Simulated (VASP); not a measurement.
TiMoSe4, 6 atoms in the cell. It takes space group P4/mmm (No. 123, tetragonal). Conventional cell: a = 3.263 Å, b = 3.263 Å, c = 12.296 Å, α = 90.00°, β = 90.00°, γ = 90.00°. Within 3.7 Å of Ti (site symmetry 4/mmm) lie 8 Se at 2.85 Å and 4 Ti at 3.26 Å. Within 3.8 Å of Mo (site symmetry 4/mmm) lie 8 Se at 2.85 Å and 4 Mo at 3.26 Å. Se (site symmetry 4mm) has 6 Se at 2.81 to 3.33 Å and 4 Ti at 2.85 Å within 3.7 Å. Within 3.7 Å of Se (site symmetry 4mm) lie 6 Se at 2.81 to 3.34 Å and 4 Mo at 2.85 Å. The cell was generated, and may not be a known phase.

```yaml
Program: VASP 6.6.1
Task: relaxation of cell and atoms
Functional: PBE
Potentials_or_basis: VASP PAW PBE potentials, release 64 (Ti_sv, Mo_sv, Se)
Cutoff: 550 eV
k_mesh: 4 × 4 × 1
Occupations: gaussian, width 0.15 eV
Spin: collinear spin
Starting_moments: "[1.0, 1.0, 0.0, 0.0, 0.0, 0.0] μB"
Dipole_correction: no
Second_try: not_converged
Further_INCAR_settings: ALGO = All; EDIFF = 1e-07; IBRION = 2; EDIFFG = -0.08; NSW = 36; ISIF = 3
```

Potentials or basis: VASP PAW PBE potentials, release 64 (Ti_sv, Mo_sv, Se).

The run is started by

```console
$ cat potpaw_PBE.64/Ti_sv/POTCAR potpaw_PBE.64/Mo_sv/POTCAR potpaw_PBE.64/Se/POTCAR > POTCAR
$ mpirun -np 4 vasp_std > vasp.out
```

Hardware: 4 MPI ranks on AMD EPYC 7571 (shared host).

Problem. How long does it take, and how much memory?

Solution. It took 2.1 h on 4 MPI ranks on AMD EPYC 7571 (shared host), peak memory 0.36 GiB a rank. Counts: scf iterations 858, k points 6, ion steps 27.
